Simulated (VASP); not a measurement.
Write the native input for VASP 6.6.1 that does the following.

```
Task                    : single point
Functional              : PBE
Potentials or basis     : VASP PAW PBE potentials, release 64 (Co, Os, H)
Cutoff                  : 520 eV
k mesh                  : 7 × 7 × 7
Occupations             : fermi-dirac, width 0.1 eV
Spin                    : collinear spin, ferromagnetic start
Starting moments        : [3.0, 2.0, 2.0, 0.0] μB
Hubbard terms           : Co d U = 2.34 eV, Os d U = 1.79 eV
Dipole correction       : no
k mesh for the DOS      : 11 × 11 × 11
Occupations for the DOS : tetrahedron
Further INCAR settings  : ALGO = Normal; EDIFF = 1e-06; NBANDS = 25; ISYM = 0
```

The system is CoHOs2.

```
Co Os H
1.0
     3.13592    0.00000    0.00000
    -1.56796    2.71579    0.00000
    -1.56796    0.90526    4.89103
Co Os H
1 2 1
Direct
  0.00000 0.00000 0.00000
  0.40510 0.59490 0.21530
  0.59490 0.40510 0.78470
  0.50000 0.50000 0.50000
```

One way to write it, as run:

POSCAR

```
CoHOs2
1.0
    3.1359179500      0.0000000000      0.0000000000
   -1.5679589800      2.7157888000      0.0000000000
   -1.5679589800      0.9052629300      4.8910328100
Co Os H
1 2 1
Direct
    0.0000000000      0.0000000000      0.0000000000
    0.4051000000      0.5949000000      0.2153000000
    0.5949000000      0.4051000000      0.7847000000
    0.5000000000      0.5000000000      0.5000000000
```

INCAR.step1

```
ALGO     = Normal         # electronic algorithm
EDIFF    = 1E-6           # SCF threshold, eV
ENCUT    = 520            # plane-wave cutoff, eV
GGA      = PE             # functional
ISIF     = 2              # what is computed and relaxed
ISMEAR   = -1             # smearing method
ISPIN    = 2              # spin polarisation
ISYM     = 0            
LASPH    = True           # aspherical terms in the spheres
LCHARG   = True           # write CHGCAR
LDAU     = True           # DFT+U
LDAUJ    = 0 0 0        
LDAUL    = 2 2 -1         # shell
LDAUPRINT= 1            
LDAUTYPE = 2            
LDAUU    = 2.34 1.79 0    # U, eV
LMAXMIX  = 4              # l up to which the mixer works
LREAL    = False          # projectors in reciprocal space
LWAVE    = False          # write WAVECAR
MAGMOM   = 3 2 2 0        # initial moments
NBANDS   = 25             # bands
NELM     = 150            # most SCF steps
PREC     = Accurate       # precision mode
SIGMA    = 0.1            # smearing width, eV
```

KPOINTS.step1

```
k-points
0
Gamma
  7 7 7
```

INCAR.step2

```
ALGO     = Normal         # electronic algorithm
EDIFF    = 1E-6           # SCF threshold, eV
ENCUT    = 520            # plane-wave cutoff, eV
GGA      = PE             # functional
ICHARG   = 11             # starting density
ISIF     = 2              # what is computed and relaxed
ISMEAR   = -5             # smearing method
ISPIN    = 2              # spin polarisation
ISYM     = 0            
LASPH    = True           # aspherical terms in the spheres
LCHARG   = False          # write CHGCAR
LDAU     = True           # DFT+U
LDAUJ    = 0 0 0        
LDAUL    = 2 2 -1         # shell
LDAUPRINT= 1            
LDAUTYPE = 2            
LDAUU    = 2.34 1.79 0    # U, eV
LMAXMIX  = 4              # l up to which the mixer works
LORBIT   = 11             # projections on sites
LREAL    = False          # projectors in reciprocal space
LWAVE    = False          # write WAVECAR
MAGMOM   = 3 2 2 0        # initial moments
NBANDS   = 25             # bands
NEDOS    = 1001           # points of the DOS
NELM     = 150            # most SCF steps
PREC     = Accurate       # precision mode
SIGMA    = 0.1            # smearing width, eV
```

KPOINTS.step2

```
k-points
0
Gamma
  11 11 11
```

Potentials or basis: VASP PAW PBE potentials, release 64 (Co, Os, H).

The run is started by

```console
$ cat potpaw_PBE.64/Co/POTCAR potpaw_PBE.64/Os/POTCAR potpaw_PBE.64/H/POTCAR > POTCAR
$ cp INCAR.step1 INCAR
$ cp KPOINTS.step1 KPOINTS
$ mpirun -np 1 vasp_std > vasp.out
$ cp INCAR.step2 INCAR
$ cp KPOINTS.step2 KPOINTS
$ mpirun -np 1 vasp_std > vasp.out
```

It gave:

```yaml
Net_moment: 2.96 μB per cell
Site_moments: Co +1.05; Os +1.01; H +0.01 μB
```

Caveat: the U is typed as a test and isn't derived for this compound.

Wall time 9.2 min on 1 thread of Intel(R) Xeon(R) 6975P-C (Granite Rapids) (shared host), peak memory 1 GiB.
